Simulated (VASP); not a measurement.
A run of VASP 6.6.1 is set up as follows.

The input INCAR:

```
SYSTEM = Zr3B
PREC = Accurate ; ENCUT = 520
EDIFF = 1E-6 ; ISMEAR = 0
SIGMA = 0.1 ; LREAL = .FALSE.
LASPH = .TRUE. ; NELM = 100
ALGO = Fast ; ISIF = 2
LWAVE = .FALSE. ; LCHARG = .FALSE.
GGA = PE ; NBANDS = 28
```

Contents of KPOINTS:

```
regular mesh
0
G
  12 12 12
  0 0 0
```

File POSCAR:

```
Zr3B
1.0
    4.1529367662      0.0000000000      0.0000000000
    0.0000000000      4.1529367662      0.0000000000
    0.0000000000      0.0000000000      4.1529367662
Zr B
3 1
Direct
    0.0000000000      0.5000000000      0.5000000000
    0.5000000000      0.0000000000      0.5000000000
    0.5000000000      0.5000000000      0.0000000000
    0.0000000000      0.0000000000      0.0000000000
```

Potentials or basis: VASP PAW PBE potentials, release 64 (Zr_sv, B).

The run is started by

```bash
$ cat potpaw_PBE.64/Zr_sv/POTCAR potpaw_PBE.64/B/POTCAR > POTCAR
$ mpirun -np 1 vasp_std > vasp.out
```

Predict the band gap on the k mesh.

zero (an odd number of electrons rules out a gap without spin polarisation).

Estimate the pressure.

0.1 GPa.

Time and hardware: the PBE single point behind this (4 atoms in its input) took 4.8 min of wall time on one MPI rank of virtual AMD Turin. The host was shared with other jobs.
